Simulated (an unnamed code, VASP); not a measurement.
**C in VASP and in the unnamed code**

```
CELL_PARAMETERS angstrom
1.18459 -1.99758 0.00000
1.18459 1.99758 0.00000
0.00000 0.00000 8.14262
ATOMIC_POSITIONS crystal
C 0.08333 0.91667 0.75030
C 0.58333 0.41667 0.24970
C 0.91667 0.08333 0.24970
C 0.41667 0.58333 0.75030
```

Change from the starting cell: volume 9.634 Å^3 an atom, stretch along a over the lengths across it, relative to the relaxed cell 1.0271.

Alike in both runs: task single point; functional PBE; k mesh 21 × 21 × 6; occupations gaussian, width 0.15 eV; no spin polarisation.

|  | VASP | unnamed code |
| --- | --- | --- |
| version | VASP 6.6.1 | unnamed code |
| potentials or method | VASP PAW PBE potentials, release 64 (C) | scalar-relativistic, plane waves, PAW |
| plane-wave cutoff (eV) | 520 | 520 |
| valence electrons in the cell | 16 | 16 |

|  | VASP | unnamed code | unnamed code less VASP |
| --- | --- | --- | --- |
| gap on the k mesh at the Fermi level (eV) | 0.17 | 0.17 | -0.001 |
| least direct gap on the mesh (eV) | 0.17 | 0.17 | -0.001 |
| rms of the force components (eV/Å) | 0.423 | 0.421 | -0.0020 |

Atom by atom the forces differ by 0.002 eV/Å (rms over components).

Time and hardware:

- unnamed code: 9.7 s of wall time on 2 threads of an Arm Neoverse V1, started by `dft run input.yaml --threads 2 --pin off --max-ram 4096MiB --backend cpu --events-out ev --progress --plain --runs-dir out`.

Each run was timed once on a shared host, so it is rough. A run may also have computed things that aren't shown. The unnamed code was a development build.
